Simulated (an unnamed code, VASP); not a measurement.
# One calculation of GaN, two programs

```xyz
2
Lattice="0.0000 2.2832 2.2832 2.2832 0.0000 2.2832 2.2832 2.2832 0.0000" Properties=species:S:1:pos:R:3 pbc="T T T"
Ga    0.0000    0.0000    0.0000
N     1.1416    1.1416    1.1416
```

Alike in both runs: task single point; functional BHLYP; k mesh 5 × 5 × 5; occupations fermi-dirac, width 0.05 eV; no spin polarisation.

```csv
,VASP,unnamed code
version,VASP 6.6.1,unnamed code
potentials or method,"VASP PAW PBE potentials, release 64 (Ga_d, N)",unnamed-code PAW
plane-wave cutoff (eV),520,420
valence electrons in the cell,18,18
```

VASP gave:

```
gap on the k mesh at the Fermi level (eV) : 5.65
least direct gap on the mesh (eV)         : 5.65
pressure (GPa)                            : -8.4
```

Problem. What did the unnamed code give for the same quantities?

Solution. gap on the k mesh at the Fermi level (eV): 5.58; least direct gap on the mesh (eV): 5.58; pressure (GPa): -9.5.

VASP's potentials were made for PBE, not for BHLYP. With one functional, cell and mesh, what is left measures potentials, basis and numerics.

The k mesh is coarse, so the values compare programs but aren't converged. Noted on the unnamed code's run: odd divisions of the mesh miss points on the zone boundary, where band edges often lie, so the gap on the mesh can be too wide.

How long it took:

|  | VASP | unnamed code |
| --- | --- | --- |
| wall time | not given | 7 s |
| run on | 1 core | 2 threads |
| processor | Intel Xeon 6975P-C (Granite Rapids) | Arm Neoverse V2 |
| launch command | `mpirun -np 1 vasp_std > vasp.out` | `dft run input.yaml --threads 2 --pin off --max-ram 5632MiB --backend cpu --events-out ev --progress --plain --runs-dir out` |

Each run was timed once on a shared host, so it is rough. A run may also have computed things that aren't shown. The unnamed code was a development build.
